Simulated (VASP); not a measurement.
A run of VASP 6.6.1 is set up as follows.

File INCAR:

```
ALGO     = Normal         # electronic algorithm
EDIFF    = 1E-8           # SCF threshold, eV
ENCUT    = 520            # plane-wave cutoff, eV
GGA      = PE             # functional
IBRION   = 8              # ionic algorithm
ISIF     = 2              # what is computed and relaxed
ISMEAR   = 0              # smearing method
LASPH    = True           # aspherical terms in the spheres
LCHARG   = True           # write CHGCAR
LEPSILON = True           # dielectric tensor by DFPT
LREAL    = False          # projectors in reciprocal space
LWAVE    = False          # write WAVECAR
NBANDS   = 16             # bands
NELM     = 100            # most SCF steps
NSW      = 1              # ionic steps
PREC     = Accurate       # precision mode
SIGMA    = 0.01           # smearing width, eV
```

Contents of KPOINTS:

```
k-points
0
Gamma
  10 10 10
```

The input POSCAR:

```
AgCl
1.0
   -2.1421818084      2.1421818084      3.0299842449
    2.1421818084     -2.1421818084      3.0299842449
    2.1421818084      2.1421818084     -3.0299842449
Ag Cl
1 1
Direct
    0.2500000000      0.7500000000      0.5000000000
    0.0000000000      0.0000000000      0.0000000000
```

Potentials or basis: VASP PAW PBE potentials, release 64 (Ag, Cl).

Run with:

```bash
$ cat potpaw_PBE.64/Ag/POTCAR potpaw_PBE.64/Cl/POTCAR > POTCAR
$ mpirun -np 1 vasp_std > vasp.out
```

Problem. Estimate the electronic dielectric tensor (diagonal).

Solution. 3.76.

Problem. Estimate the Born charges (mean of the diagonal).

Solution. Ag +1.27; Cl -1.27 e.

Problem. What does it give for the highest phonon frequency at Γ, LO-TO splitting left out?

Solution. 118 cm⁻¹.

Born effective charge tensors (e):
atom 1, Ag
```
1.27 0.00 0.00
0.00 1.27 0.00
0.00 0.00 1.27
```
atom 2, Cl
```
-1.27  0.00  0.00
 0.00 -1.27  0.00
 0.00  0.00 -1.27
```

The PBE phonon run behind this took 17 min on one MPI rank of AMD EPYC 9R45 (Zen 5). The host was shared, so the time is rough.
